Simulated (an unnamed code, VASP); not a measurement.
Mo: VASP beside the unnamed code

```
Mo
1.0
    -1.59097    1.57521    1.59097
     1.55946   -1.57521    1.55946
     1.59097    1.57521   -1.59097
Mo
1
Cartesian
  0.0000 0.0000 0.0000
```

Change from the starting cell: strain -0.0200 x Voigt [0, 0, 0, 0, 1, 0], atoms carried along.

Alike in both runs: task single point; functional r2SCAN; k mesh 26 × 26 × 26; occupations gaussian, width 0.15 eV; no spin polarisation.

|  | VASP | unnamed code |
| --- | --- | --- |
| version | VASP 6.6.1 | unnamed code |
| potentials or method | VASP PAW PBE potentials, release 64 (Mo_sv) | scalar-relativistic, plane waves, PAW |
| plane-wave cutoff (eV) | 520 | 500 |
| valence electrons in the cell | 14 | 14 |

|  | VASP | unnamed code | unnamed code less VASP |
| --- | --- | --- | --- |
| gap on the k mesh at the Fermi level (eV) | none | none | - |
| pressure (GPa) | 1.3 | 0.2 | -1.14 |
| traceless stress, the component that is largest in VASP (GPa) | 2.22 | 2.18 | -0.031 |

VASP's potentials were made for PBE, not for r2SCAN. A gap of «none» marks a metal or a gap that the smearing closes. With one functional, cell and mesh, what is left measures potentials, basis and numerics.

Run times:

- unnamed code: 99 s of wall time on 1 thread of an Intel Xeon at 2.5 GHz (Skylake/Cascade Lake), started by `dft run input.yaml --threads 1 --pin off --max-ram 2560MiB --backend cpu --events-out ev --progress --plain --runs-dir out`.

Each time is that of a single run on a shared host, so it is rough. A run may also have computed things that aren't shown. The unnamed code was a development build.
